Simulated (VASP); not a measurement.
# Cl2O (antifluorite type) (Fm-3m) in VASP: a series of runs

Runs on Cl2O (antifluorite type). Level: PBE. Tasks: single point.

Everything below comes from runs of VASP 6.6.1. Logs are shortened: lines on timing, memory, paths and dates and some standing lists are left out, and cuts for length are marked.

### Step 1. The cell of the first run

It takes space group Fm-3m (No. 225, cubic). Conventional cell: a = 5.897 Å, b = 5.897 Å, c = 5.897 Å, α = 90.00°, β = 90.00°, γ = 90.00°. Cl (site symmetry -43m) has 4 O at 2.55 Å and 6 Cl at 2.95 Å within 3.4 Å. O (site symmetry m-3m) has 8 Cl at 2.55 Å within 3.4 Å.

### Step 2. Single point, PBE

INCAR

```
SYSTEM = Cl2O
  ALGO = Normal
  EDIFF = 1E-6
  ENCUT = 520
  GGA = PE
  ISIF = 2
  ISMEAR = -1
  LASPH = .TRUE.
  LCHARG = .FALSE.
  LREAL = .FALSE.
  LWAVE = .FALSE.
  NBANDS = 17
  NELM = 80
  PREC = Accurate
  SIGMA = 0.06122561905347299
```

KPOINTS

```
k-points
0
G
  16 16 16
  0 0 0
```

POSCAR

```
Cl2O
1.0
    0.0000000000      2.9487405529      2.9487405529
    2.9487405529      0.0000000000      2.9487405529
    2.9487405529      2.9487405529      0.0000000000
Cl O
2 1
Direct
    0.2500000000      0.2500000000      0.2500000000
    0.7500000000      0.7500000000      0.7500000000
    0.0000000000      0.0000000000      0.0000000000
```

Potentials or basis: VASP PAW PBE potentials, release 64 (Cl, O).

Command:

```sh
> cat potpaw_PBE.64/Cl/POTCAR potpaw_PBE.64/O/POTCAR > POTCAR
> mpirun -np 1 vasp_std > vasp.out
```

OUTCAR:

```text
SYSTEM = Cl2O
   EDIFF = 1E-6
   ENCUT = 520
   GGA = PE
   ISIF = 2
   ISMEAR = -1
   LASPH = .TRUE.
   LREAL = .FALSE.
   NELM = 80
   PREC = Accurate

 ion  position               nearest neighbor table
   1  0.250  0.250  0.250-
   2  0.750  0.750  0.750-
   3  0.000  0.000  0.000-

  LATTYP: Found a face centered cubic cell.
 ALAT       =     5.8974811058

  Lattice vectors:

 A1 = (   0.0000000000,   2.9487405529,   2.9487405529)
 A2 = (   2.9487405529,   0.0000000000,   2.9487405529)
 A3 = (   2.9487405529,   2.9487405529,   0.0000000000)

Analysis of symmetry for initial positions (statically):
=====================================================================
 Subroutine PRICEL returns:
 Original cell was already a primitive cell.

 Routine SETGRP: Setting up the symmetry group for a
 face centered cubic supercell.

 Subroutine GETGRP returns: Found 48 space group operations
 (whereof 48 operations were pure point group operations)
 out of a pool of 48 trial point group operations.

The static configuration has the point symmetry O_h .

Analysis of symmetry for dynamics (positions and initial velocities):
=====================================================================
 Subroutine PRICEL returns:
 Original cell was already a primitive cell.

 Routine SETGRP: Setting up the symmetry group for a
 face centered cubic supercell.

 Subroutine GETGRP returns: Found 48 space group operations
 (whereof 48 operations were pure point group operations)
 out of a pool of 48 trial point group operations.

The dynamic configuration has the point symmetry O_h .

 Subroutine INISYM returns: Found 48 space group operations
 (whereof 48 operations are pure point group operations),
 and found     1 'primitive' translations

----------------------------------------------------------------------------------------

                                     Primitive cell

  volume of cell :      51.2790

  direct lattice vectors                    reciprocal lattice vectors
     0.000000000  2.948740553  2.948740553    -0.169563918  0.169563918  0.169563918
     2.948740553  0.000000000  2.948740553     0.169563918 -0.169563918  0.169563918
     2.948740553  2.948740553  0.000000000     0.169563918  0.169563918 -0.169563918

  length of vectors
     4.170148882  4.170148882  4.170148882     0.293693320  0.293693320  0.293693320

  position of ions in fractional coordinates (direct lattice)
     0.250000000  0.250000000  0.250000000
     0.750000000  0.750000000  0.750000000
     0.000000000  0.000000000  0.000000000

  ion indices of the primitive-cell ions
   primitive index   ion index
                 1           1
                 2           2
                 3           3

----------------------------------------------------------------------------------------

 KPOINTS: k-points

Automatic generation of k-mesh.
 Grid dimensions read from file:
 generate k-points for:   16   16   16

 Generating k-lattice:

  Cartesian coordinates                     Fractional coordinates (reciprocal lattice)
    -0.010597745  0.010597745  0.010597745     0.062500000  0.000000000  0.000000000
     0.010597745 -0.010597745  0.010597745     0.000000000  0.062500000  0.000000000
     0.010597745  0.010597745 -0.010597745     0.000000000  0.000000000  0.062500000

  Length of vectors
     0.018355833  0.018355833  0.018355833

  Shift w.r.t. Gamma in fractional coordinates (k-lattice)
     0.000000000  0.000000000  0.000000000

 Subroutine IBZKPT returns following result:
 ===========================================

 Found    145 irreducible k-points:

 Following reciprocal coordinates:
            Coordinates               Weight
  0.000000  0.000000  0.000000      1.000000
  0.062500  0.000000  0.000000      8.000000
  0.125000  0.000000  0.000000      8.000000
  0.187500  0.000000  0.000000      8.000000
  0.250000  0.000000  0.000000      8.000000
  0.312500  0.000000  0.000000      8.000000
[... 16 lines left out ...]
 -0.125000  0.062500  0.000000     24.000000
 -0.062500  0.062500  0.000000     12.000000
 [... further k-points ...]
   k-points           NKPTS =    145   k-points in BZ     NKDIM =    145   number of bands    NBANDS=     17
   number of dos      NEDOS =    301   number of ions     NIONS =      3
   total plane-waves  NPLWV =  32768
   dimension x,y,z NGX =    32 NGY =   32 NGZ =   32
   dimension x,y,z NGXF=    64 NGYF=   64 NGZF=   64
   ions per type =               2   1
   NGX,Y,Z   is equivalent  to a cutoff of  12.76, 12.76, 12.76 a.u.
   NGXF,Y,Z  is equivalent  to a cutoff of  25.51, 25.51, 25.51 a.u.
 SYSTEM =  Cl2O
   PREC   = accura    normal or accurate (medium, high low for compatibility)
   ISTART =      0    job   : 0-new  1-cont  2-samecut
   ICHARG =      2    charge: 1-file 2-atom 10-const
   ISPIN  =      1    spin polarized calculation?
   LNONCOLLINEAR =      F non collinear calculations
   LSORBIT =      F    spin-orbit coupling
   LASPH  =      T    aspherical Exc in radial PAW
   ENCUT  =  520.0 eV  38.22 Ry    6.18 a.u.   7.75  7.75  7.75*2*pi/ulx,y,z
   NELM   =     80;   NELMIN=  2; NELMDL= -5     # of ELM steps
   EDIFF  = 0.1E-05   stopping-criterion for ELM
   LREAL  =      F    real-space projection
   EDIFFG = 0.1E-04   stopping-criterion for IOM
   NSW    =      0    number of steps for IOM
   IBRION =     -1    ionic relax: 0-MD 1-quasi-New 2-CG
   NFREE  =      0    steps in history (QN), initial steepest desc. (CG)
   ISIF   =      2    stress and relaxation
   ISYM   =      2    0-nonsym 1-usesym 2-fastsym
   POTIM  = 0.5000    time-step for ionic-motion
   TEBEG  =    0.0;   TEEND  =   0.0 temperature during run
   PSTRESS=    0.0 pullay stress
   NELECT =      20.0000    total number of electrons
   NUPDOWN=      -1.0000    fix difference up-down
   EMIN   =  10.00;   EMAX   =-10.00  energy-range for DOS
   EFERMI =   0.00;   METHOD = LEGACY
   ISMEAR =    -1;   SIGMA  =   0.06  broadening in eV -4-tet -1-fermi 0-gaus
   EFERMI_NEDOS =   21; number of points for ismear=-14 and -15
   IALGO  =     38    algorithm
   IMIX   =      4    mixing-type and parameters
     AMIX     =   0.40;   BMIX     =  1.00
     AMIX_MAG =   1.60;   BMIX_MAG =  1.00
  volume/ion in A,a.u.               =      17.09       115.35
  Fermi-wavevector in a.u.,A,eV,Ry     =   1.196111  2.260323 19.465614  1.430682
  Thomas-Fermi vector in A             =   2.332060
   LORBIT       =      0    0 simple, 1 ext, 2 COOP (PROOUT), +10 PAW based schemes
   GGA     = PE    functional components
   LHFCALC =     F    Hartree Fock is set to
   AEXX    =    0.0000 exact exchange contribution
   IVDW    =     0    specifies the selected vdW correction
   LEPSILON=     F    determine dielectric tensor
   LRPA    =     F    only Hartree local field effects (RPA)
 non-spin polarized calculation
  energy-cutoff  :      520.00
  volume of cell :       51.28
 maximum number of plane-waves:      1411
   NGX = 15   NGY = 15   NGZ = 15

 number of electron      20.0000001 magnetization

 Free energy of the ion-electron system (eV)
  ---------------------------------------------------
  ext. energy  EPLUGINS =         0.00000000
  ---------------------------------------------------
  free energy    TOTEN  =        -3.95483002 eV

  energy without entropy =       -3.86470771  energy(sigma->0) =       -3.90976886

 E-fermi :   2.1164     XC(G=0):  -9.7280

 val. band max:        2.1156184938   @ k =  -0.2500   0.3125   0.1250
 cond. band min:       2.1178728645   @ k =  -0.2500   0.1875   0.0625
 fundamental gap:      0.0022543707
 Fermi energy:         2.1163534456

 k-point     1 :       0.0000    0.0000    0.0000
  band No.  band energies     occupation
      1     -15.6394      2.00000
      2     -12.0687      2.00000
      3     -11.0816      2.00000
      4      -1.0745      2.00000
      5      -1.0745      2.00000
      6      -1.0745      2.00000
[... 9 lines left out ...]
     16      13.2319      0.00000
     17      13.2319      0.00000

 k-point     2 :       0.0625    0.0000    0.0000
  band No.  band energies     occupation
      1     -15.6175      2.00000
      2     -12.0828      2.00000
      3     -11.1083      2.00000
      4      -1.2706      2.00000
      5      -1.1346      2.00000
      6      -1.1346      2.00000
[... 9 lines left out ...]
     16      13.2312      0.00000
     17      13.2758      0.00000

 k-point     3 :       0.1250    0.0000    0.0000
  band No.  band energies     occupation
      1     -15.5532      2.00000
      2     -12.1226      2.00000
      3     -11.1875      2.00000
      4      -1.5100      2.00000
      5      -1.2566      2.00000
      6      -1.2566      2.00000
[... 9 lines left out ...]
     16      13.3025      0.00000
     17      13.4119      0.00000

 k-point     4 :       0.1875    0.0000    0.0000
  band No.  band energies     occupation
      1     -15.4514      2.00000
      2     -12.1821      2.00000
      3     -11.3143      2.00000
      4      -1.6535      2.00000
      5      -1.3830      2.00000
      6      -1.3830      2.00000
[... 9 lines left out ...]
     16      13.6118      0.00000
     17      13.6582      0.00000

 k-point     5 :       0.2500    0.0000    0.0000
  band No.  band energies     occupation
      1     -15.3207      2.00000
      2     -12.2535      2.00000
      3     -11.4759      2.00000
      4      -1.6878      2.00000
      5      -1.4927      2.00000
      6      -1.4927      2.00000
[... 9 lines left out ...]
     16      14.0536      0.00000
     17      14.0556      0.00000

 k-point     6 :       0.3125    0.0000    0.0000
  band No.  band energies     occupation
      1     -15.1757      2.00000
      2     -12.3300      2.00000
      3     -11.6495      2.00000
      4      -1.6269      2.00000
      5      -1.5787      2.00000
      6      -1.5787      2.00000
[... 9 lines left out ...]
     16      14.6383      0.00000
     17      14.6383      0.00000

 k-point     7 :       0.3750    0.0000    0.0000
  band No.  band energies     occupation
      1     -15.0377      2.00000
      2     -12.4047      2.00000
      3     -11.8035      2.00000
      4      -1.6391      2.00000
      5      -1.6391      2.00000
      6      -1.5051      2.00000
[... 9 lines left out ...]
     16      15.3959      0.00000
     17      15.3960      0.00000

 k-point     8 :       0.4375    0.0000    0.0000
  band No.  band energies     occupation
      1     -14.9352      2.00000
      2     -12.4645      2.00000
      3     -11.9074      2.00000
      4      -1.6745      2.00000
      5      -1.6745      2.00000
      6      -1.3789      2.00000
[... 9 lines left out ...]
     16      16.2643      0.00000
     17      16.3085      0.00000
[... 203 lines left out ...]
      1     -14.9848      2.00000
      2     -12.4258      2.00000
      3     -11.8641      2.00000
      4      -1.8466      2.00000
      5      -1.6048      2.00000
      6      -1.4825      2.00000
[... 9 lines left out ...]
     16      15.3680      0.00000
     17      16.0698      0.00000

 k-point    20 :      -0.3125    0.0625    0.0000
  band No.  band energies     occupation
      1     -15.1128      2.00000
      2     -12.3590      2.00000
      3     -11.7224      2.00000
      4      -1.8646      2.00000
      5      -1.5688      2.00000
      6      -1.4781      2.00000
[... 9 lines left out ...]
     16      14.7300      0.00000
     17      15.2071      0.00000

 k-point    21 :      -0.2500    0.0625    0.0000
  band No.  band energies     occupation
      1     -15.2568      2.00000
      2     -12.2863      2.00000
      3     -11.5516      2.00000
      4      -1.8514      2.00000
      5      -1.6113      2.00000
      6      -1.3333      2.00000
[... 9 lines left out ...]
     16      14.2257      0.00000
     17      14.4611      0.00000

 k-point    22 :      -0.1875    0.0625    0.0000
  band No.  band energies     occupation
      1     -15.3928      2.00000
      2     -12.2150      2.00000
      3     -11.3844      2.00000
      4      -1.7912      2.00000
      5      -1.5826      2.00000
      6      -1.1764      2.00000
[... 9 lines left out ...]
     16      13.8398      0.00000
     17      13.8935      0.00000

 k-point    23 :      -0.1250    0.0625    0.0000
  band No.  band energies     occupation
      1     -15.5046      2.00000
      2     -12.1522      2.00000
      3     -11.2462      2.00000
      4      -1.6555      2.00000
      5      -1.4929      2.00000
      6      -1.0259      2.00000
[... 9 lines left out ...]
     16      13.4259      0.00000
     17      13.5341      0.00000

 k-point    24 :      -0.0625    0.0625    0.0000
  band No.  band energies     occupation
      1     -15.5815      2.00000
      2     -12.1056      2.00000
      3     -11.1521      2.00000
      4      -1.4407      2.00000
      5      -1.3573      2.00000
      6      -0.9901      2.00000
[... 9 lines left out ...]
     16      13.2488      0.00000
     17      13.3476      0.00000

 [... further k-points ...]
[... 5 lines left out ...]
  --------------------------------------------------------------------------------------
  -------------------------------------------------------------------------------------
  Total        0.9003472      0.9003472      0.9003472     -0.0000000     -0.0000000      0.0000000
  in kB       28.1307244     28.1307244     28.1307244     -0.0000000     -0.0000000      0.0000000
  external PRESSURE =      28.1307244 kB  Pullay stress =       0.0000000 kB

 VOLUME and BASIS-vectors are now :
 -----------------------------------------------------------------------------
  energy-cutoff  :      520.00
  volume of cell :       51.28
      direct lattice vectors                 reciprocal lattice vectors
     0.000000000  2.948740553  2.948740553    -0.169563918  0.169563918  0.169563918
     2.948740553  0.000000000  2.948740553     0.169563918 -0.169563918  0.169563918
     2.948740553  2.948740553  0.000000000     0.169563918  0.169563918 -0.169563918

 POSITION                                       TOTAL-FORCE (eV/Angst)
 -----------------------------------------------------------------------------------
      1.47437      1.47437      1.47437         0.000000      0.000000      0.000000
      4.42311      4.42311      4.42311        -0.000000     -0.000000     -0.000000
      0.00000      0.00000      0.00000        -0.000000      0.000000     -0.000000
 -----------------------------------------------------------------------------------
    total drift:                                0.000000     -0.000000      0.000000

  FREE ENERGIE OF THE ION-ELECTRON SYSTEM (eV)
  ---------------------------------------------------
  free  energy   TOTEN  =        -3.9548300187 eV

  energy  without entropy=       -3.8647077100  energy(sigma->0) =       -3.90976886
```

It took 2.1 min on 1 thread of Intel Xeon Platinum 8488C (Sapphire Rapids), shared host; peak memory 0.23 GiB.

Results:

* Free energy: -3.9548 eV
* Pressure: 2.8 GPa
* Band gap on the k mesh: zero (bands 10 and 11 overlap by 0.35 eV)

[end of part 1 of 2]
